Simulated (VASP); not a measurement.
Wanted: the native input for a VASP 6.6.1 run.

* Task: electric field gradients
* Functional: PBE
* Potentials or basis: VASP PAW PBE potentials, release 64 (Bi_d)
* Cutoff: 520 eV
* k mesh: 9 × 9 × 3
* Occupations: fermi-dirac, width 0.03 eV
* Spin: no spin polarisation
* Dipole correction: no
* Further INCAR settings: ALGO = Normal; EDIFF = 1e-08; NBANDS = 22

The structure of Bi lies in POSCAR:

```
Bi
1.0
    4.5987308376      0.0000000000      0.0000000000
   -2.2993654188      3.9826177306      0.0000000000
    0.0000000000      0.0000000000     11.9846625878
Bi
2
Direct
    0.3333333333      0.6666666667      0.2500000000
    0.6666666667      0.3333333333      0.7500000000
```

This isn't the form of Bi at room conditions, which is rhombohedral.

These files were run (other wordings do the same):

INCAR

```
SYSTEM = Bi
PREC = Accurate
ENCUT = 520
EDIFF = 1E-8
ISMEAR = -1
SIGMA = 0.03
LREAL = .FALSE.
LASPH = .TRUE.
NELM = 100
ALGO = Normal
ISIF = 2
LWAVE = .FALSE.
LCHARG = .FALSE.
GGA = PE
LEFG = .TRUE.
NBANDS = 22
```

KPOINTS

```
Automatic mesh
0
G
  9 9 3
  0 0 0
```

Potentials or basis: VASP PAW PBE potentials, release 64 (Bi_d).

Run with:

```console
$ cat potpaw_PBE.64/Bi_d/POTCAR > POTCAR
$ mpirun -np 1 vasp_std > vasp.out
```

Results of the run:

```json
{"Pressure": "-3.1 GPa", "Band gap on the k mesh": "zero (bands 15 and 16 overlap by 1.99 eV)", "Largest electric field gradient by atom": "Bi -141.3 V/Å²"}
```

Caveat: the cell stands under tension; without QUAD_EFG the Cq values of the log hold for a quadrupole moment of 1 mb, not for the nuclei; spin-orbit coupling is left out, which moves the levels of the heavy elements.

Run time: 2.3 min on 1 thread of Intel(R) Xeon(R) Platinum 8259CL CPU @ 2.50GHz (Skylake/Cascade Lake) (shared host), peak memory 0.36 GiB.
